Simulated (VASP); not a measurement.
Write the native input for VASP 6.6.1 that does the following.

```yaml
Task: single point
Functional: PBE
Potentials_or_basis: VASP PAW PBE potentials, release 64 (In_d, Sb)
Cutoff: 500 eV
k_mesh: 6 × 6 × 6
Occupations: fermi-dirac, width 0.02 eV
Spin: no spin polarisation
Dipole_correction: no
Further_INCAR_settings: ALGO = Normal; EDIFF = 1e-06; NBANDS = 16
```

The structure of InSb lies in POSCAR:

```
InSb
1.0
   -0.1040675326      3.2738308755      3.2738308755
    3.2738308755     -0.1040675326      3.2738308755
    3.2738308755      3.2738308755     -0.1040675326
In Sb
1 1
Direct
   -0.0025395477     -0.0025395477     -0.0025395477
    0.2525395477      0.2525395477      0.2525395477
```

This cell differs from its parent crystal: epitaxial 111 strain +3.0%.

One way to write it, as run:

INCAR

```
ALGO = Normal
EDIFF = 1E-6
ENCUT = 500
GGA = PE
GGA_COMPAT = False
ISIF = 2
ISMEAR = -1
LASPH = True
LCHARG = False
LREAL = False
LWAVE = False
NBANDS = 16
NELM = 120
PREC = Accurate
SIGMA = 0.02
```

KPOINTS

```
k-points
0
Gamma
  6 6 6
```

Potentials or basis: VASP PAW PBE potentials, release 64 (In_d, Sb).

The run is started by

```bash
$ cat potpaw_PBE.64/In_d/POTCAR potpaw_PBE.64/Sb/POTCAR > POTCAR
$ mpirun -np 1 vasp_std > vasp.out
```

Results of the run:

```json
{
 "Pressure": "-0.2 GPa",
 "Largest force": "0.019 eV/Å",
 "Band gap on the k mesh": "0.14 eV (least direct gap 0.27 eV)"
}
```

Caveat: the cell differs from its parent crystal (epitaxial 111 strain +3.0%); semilocal functionals underestimate gaps, and a narrow one can read as zero; spin-orbit coupling is left out, which moves the levels of the heavy elements.

Wall time 24 s on 1 thread of Intel(R) Xeon(R) Platinum 8375C CPU @ 2.90GHz (Ice Lake) (shared host), peak memory 0.21 GiB.
